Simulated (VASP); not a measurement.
# TeWO in VASP: single point with HSE06

Aim: the single point of TeWO with HSE06.

Everything below comes from runs of VASP 6.6.1. Logs are shortened: lines on timing, memory, paths and dates and some standing lists are left out, and cuts for length are marked.

## 1. The cell of the first run

The cell holds a slab with vacuum, 3 atoms: a = 3.154 Å, b = 3.154 Å, c = 30.645 Å, α = 90.00°, β = 90.00°, γ = 120.00°.

## 2. Single point, HSE06

POSCAR

```
TeWO
1.0
    3.1543583800      0.0000000000      0.0000000000
   -1.5771791900      2.7317544897      0.0000000000
    0.0000000000      0.0000000000     30.6454919224
W O Te
1 1 1
Direct
    0.3333333333      0.6666666667      0.3033647225
    0.6666666667      0.3333333333      0.3378704379
    0.6666666667      0.3333333333      0.2398079656
```

INCAR.step1

```
PREC = Accurate ; ENCUT = 520
EDIFF = 1E-5 ; ISMEAR = -1
SIGMA = 0.02 ; LREAL = False
LASPH = True ; NELM = 80
ALGO = Normal ; ISIF = 2
LWAVE = True ; LDIPOL = True
IDIPOL = 3 ; DIPOL = 0.5 0.5 0.294
GGA = PE ; NBANDS = 20
```

INCAR.step2

```
PREC = Accurate ; ENCUT = 520
EDIFF = 1E-6 ; ISMEAR = -1
SIGMA = 0.02 ; LREAL = False
LASPH = True ; NELM = 80
ALGO = Normal ; ISIF = 2
LWAVE = False ; LCHARG = True
LDIPOL = True ; IDIPOL = 3
DIPOL = 0.5 0.5 0.294 ; GGA = PE
LHFCALC = True ; HFSCREEN = 0.2079
PRECFOCK = Normal ; LELF = True
LVHAR = True ; LVACPOTAV = True
ISTART = 1 ; NBANDS = 20
```

KPOINTS

```
regular mesh
0
Gamma
  6 6 1
```

Potentials or basis: VASP PAW PBE potentials, release 64 (W_sv, O, Te).

Run with:

```bash
> cat potpaw_PBE.64/W_sv/POTCAR potpaw_PBE.64/O/POTCAR potpaw_PBE.64/Te/POTCAR > POTCAR
> cp INCAR.step1 INCAR
> mpirun -np 1 vasp_std > vasp.out
> cp INCAR.step2 INCAR
> mpirun -np 1 vasp_std > vasp.out
```

OUTCAR:

```text
PREC = Accurate
   ENCUT = 520
   EDIFF = 1E-6
   ISMEAR = -1
   LREAL = False
   LASPH = True
   NELM = 80
   ISIF = 2
   GGA = PE
   LHFCALC = True
   HFSCREEN = 0.2079
   PRECFOCK = Normal
   ISTART = 1

 ion  position               nearest neighbor table
   1  0.333  0.667  0.303-   2 2.11   2 2.11   2 2.11   3 2.67   3 2.67   3 2.67
   2  0.667  0.333  0.338-   1 2.11   1 2.11   1 2.11
   3  0.667  0.333  0.240-   1 2.67   1 2.67   1 2.67

  LATTYP: Found a hexagonal cell.
 ALAT       =     3.1543583800
 C/A-ratio  =     9.7152854022

  Lattice vectors:

 A1 = (   3.1543583800,   0.0000000000,   0.0000000000)
 A2 = (  -1.5771791900,   2.7317544897,   0.0000000000)
 A3 = (   0.0000000000,   0.0000000000,  30.6454919224)

Analysis of symmetry for initial positions (statically):
=====================================================================
 Subroutine PRICEL returns:
 Original cell was already a primitive cell.

 Routine SETGRP: Setting up the symmetry group for a
 hexagonal supercell.

 Subroutine GETGRP returns: Found  6 space group operations
 (whereof  6 operations were pure point group operations)
 out of a pool of 24 trial point group operations.

The static configuration has the point symmetry C_3v.

Analysis of symmetry for dynamics (positions and initial velocities):
=====================================================================
 Subroutine PRICEL returns:
 Original cell was already a primitive cell.

 Routine SETGRP: Setting up the symmetry group for a
 hexagonal supercell.

 Subroutine GETGRP returns: Found  6 space group operations
 (whereof  6 operations were pure point group operations)
 out of a pool of 24 trial point group operations.

The dynamic configuration has the point symmetry C_3v.

 Subroutine INISYM returns: Found  6 space group operations
 (whereof  6 operations are pure point group operations),
 and found     1 'primitive' translations

----------------------------------------------------------------------------------------

                                     Primitive cell

  volume of cell :     264.0701

  direct lattice vectors                    reciprocal lattice vectors
     3.154358380  0.000000000  0.000000000     0.317021682  0.183032554  0.000000000
    -1.577179190  2.731754490  0.000000000     0.000000000  0.366065107  0.000000000
     0.000000000  0.000000000 30.645491922     0.000000000  0.000000000  0.032631227

  length of vectors
     3.154358380  3.154358380 30.645491922     0.366065107  0.366065107  0.032631227
[... 75 lines left out ...]
   PSTRESS=    0.0 pullay stress
   NELECT =      26.0000    total number of electrons
   NUPDOWN=      -1.0000    fix difference up-down
   EMIN   =  10.00;   EMAX   =-10.00  energy-range for DOS
   EFERMI =   0.00;   METHOD = LEGACY
   ISMEAR =    -1;   SIGMA  =   0.02  broadening in eV -4-tet -1-fermi 0-gaus
   EFERMI_NEDOS =   21; number of points for ismear=-14 and -15
   IALGO  =     38    algorithm
   IMIX   =      1    mixing-type and parameters
     AMIX     =   0.40;   BMIX     =  1.00
     AMIX_MAG =   1.60;   BMIX_MAG =  1.00
  volume/ion in A,a.u.               =      88.02       594.01
  Fermi-wavevector in a.u.,A,eV,Ry     =   0.755950  1.428538  7.775183  0.571460
  Thomas-Fermi vector in A             =   1.853960
   LORBIT       =      0    0 simple, 1 ext, 2 COOP (PROOUT), +10 PAW based schemes
   GGA     = PE    functional components
   LHFCALC =     T    Hartree Fock is set to
   PRECFOCK=normal    Normal, Fast or Accurate (Low or Medium for compatibility)
   ENCUT4O =  -1.0   cutoff for four orbital integrals eV
   NKREDX  =     1    reduce k-point grid by
   NKREDY  =     1    reduce k-point grid by
   NKREDZ  =     1    reduce k-point grid by
   AEXX    =    0.2500 exact exchange contribution
   HFSCREEN=    0.2079 screening length (either q_TF or 0.3 A-1)
   HFSCREENC=   0.2079 screening length for correlation (either q_TF or 0.3 A-1)
   ENCUTFOCK=  -1.0 apply spherical cutoff to Coloumb kernel
   IVDW    =     0    specifies the selected vdW correction
   LEPSILON=     F    determine dielectric tensor
   LRPA    =     F    only Hartree local field effects (RPA)
 non-spin polarized calculation
  energy-cutoff  :      520.00
  volume of cell :      264.07
 maximum number of plane-waves:      7140
 NGX is ok and might be reduce to    24
  NGX = 18; NGY = 18; NGZ =180

 number of electron      25.9999996 magnetization

 dipolmoment           0.000000      0.000000      0.117452 electrons x Angstroem

 Free energy of the ion-electron system (eV)
  ---------------------------------------------------
  ext. energy  EPLUGINS =         0.00000000
  ---------------------------------------------------
  free energy    TOTEN  =       -27.74128581 eV

  energy without entropy =      -27.74128581  energy(sigma->0) =      -27.74128581

 E-fermi :  -1.6774     XC(G=0):  -2.1643

 val. band max:       -2.3529013683   @ k =   0.0000   0.0000   0.0000
 cond. band min:      -1.0491729464   @ k =   0.5000   0.0000   0.0000
 fundamental gap:      1.3037284219
 Fermi energy:        -1.6774116777

 k-point     1 :       0.0000    0.0000    0.0000
  band No.  band energies     occupation
      1     -81.4609      2.00000
      2     -44.3335      2.00000
      3     -43.9479      2.00000
      4     -43.9479      2.00000
      5     -24.0734      2.00000
      6     -18.6314      2.00000
[... 150 lines left out ...]
     19       5.7683      0.00000
     20       7.1751      0.00000

------------------------ aborting loop because EDIFF is reached ----------------------------------------

  FORCE on cell =-STRESS in cart. coord.  units (eV):
  Direction    XX          YY          ZZ          XY          YZ          ZX
  --------------------------------------------------------------------------------------
  -------------------------------------------------------------------------------------
  Total        0.0286952      0.0286952     -0.0527203      0.0000000     -0.0000000     -0.0000000
  in kB        0.1741008      0.1741008     -0.3198669      0.0000000     -0.0000000     -0.0000000
  external PRESSURE =       0.0094449 kB  Pullay stress =       0.0000000 kB

 VOLUME and BASIS-vectors are now :
 -----------------------------------------------------------------------------
  energy-cutoff  :      520.00
  volume of cell :      264.07
      direct lattice vectors                 reciprocal lattice vectors
     3.154358380  0.000000000  0.000000000     0.317021682  0.183032554  0.000000000
    -1.577179190  2.731754490  0.000000000     0.000000000  0.366065107  0.000000000
     0.000000000  0.000000000 30.645491922     0.000000000  0.000000000  0.032631227

 POSITION                                       TOTAL-FORCE (eV/Angst)
 -----------------------------------------------------------------------------------
     -0.00000      1.82117      9.29676        -0.000000      0.000000     -0.149520
      1.57718      0.91058     10.35421        -0.000000      0.000000      0.096733
      1.57718      0.91058      7.34903         0.000000      0.000000      0.052787
 -----------------------------------------------------------------------------------
    total drift:                                0.000000     -0.000000      0.000926

  FREE ENERGIE OF THE ION-ELECTRON SYSTEM (eV)
  ---------------------------------------------------
  free  energy   TOTEN  =       -27.7412858142 eV

  energy  without entropy=      -27.7412858142  energy(sigma->0) =      -27.74128581

 vacuum level on the upper side and lower side of the slab         3.856         1.352
```

It took 82 min on 1 thread of Intel Xeon 8259CL, shared host; peak memory 0.54 GiB.

Results:

```yaml
Free_energy: -27.7413 eV
Largest_force: 0.150 eV/Å
Band_gap_on_the_k_mesh: 1.30 eV (least direct gap 2.48 eV)
```

Forces on the atoms (eV/Å):
```
W    0.000  0.000 -0.150
O    0.000  0.000  0.097
Te   0.000  0.000  0.053
```

Levels at points of the mesh, in eV from the valence-band top:
| k point | band 10 | band 11 | band 12 | band 13 | band 14 | band 15 | band 16 | band 17 |
| --- | --- | --- | --- | --- | --- | --- | --- | --- |
| (0.00, 0.00, 0.00) | -5.07 | -1.32 | -1.32 | 0.00 | 2.83 | 2.95 | 2.95 | 3.61 |
| (0.50, 0.00, 0.00) | -5.83 | -3.57 | -1.70 | -1.45 | 1.30 | 2.86 | 3.43 | 4.84 |

Caveat: the PAW data sets were made with another functional, which shifts forces and pressure a little; spin-orbit coupling is left out, which moves the levels of the heavy elements.
